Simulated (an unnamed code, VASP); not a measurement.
One calculation of Ni, two programs

```xyz
2
Lattice="2.7674 0.0000 0.0000 0.0000 2.7674 0.0000 0.0000 0.0000 2.7674" Properties=species:S:1:pos:R:3 pbc="T T T"
Ni    0.0000    0.0000    0.0000
Ni    1.3837    1.3837    1.3837
```

Alike in both runs: task single point; functional LDA; k mesh 11 × 11 × 11; occupations fermi-dirac, width 0.05 eV; non-collinear spin.

|  | VASP | unnamed code |
| --- | --- | --- |
| version | VASP 6.6.1 | unnamed code |
| potentials or method | VASP PAW LDA potentials, release 64 (Ni), cutoff 520 eV | all-electron LAPW, scalar-relativistic |

|  | VASP | unnamed code | unnamed code less VASP |
| --- | --- | --- | --- |
| net moment per atom (μB) | 0.00 | 0.00 | 0.000 |

LDA's correlation is that of Perdew and Zunger in VASP and of Perdew and Wang (1992) in the unnamed code. The unnamed code ran all-electron here, and VASP with PAW potentials. The unnamed code's warnings: seeded moment not kept.

Run times:

- unnamed code: 96 s of wall time on 2 threads of an Arm Neoverse V1, started by `dft run input.yaml --threads 2 --pin off --max-ram 4096MiB --backend cpu --events-out ev --progress --plain --runs-dir out`.

Each run was timed once on a shared host, so it is rough. A run may also have computed things that aren't shown. The unnamed code was a development build. These times show the scale of the cost.
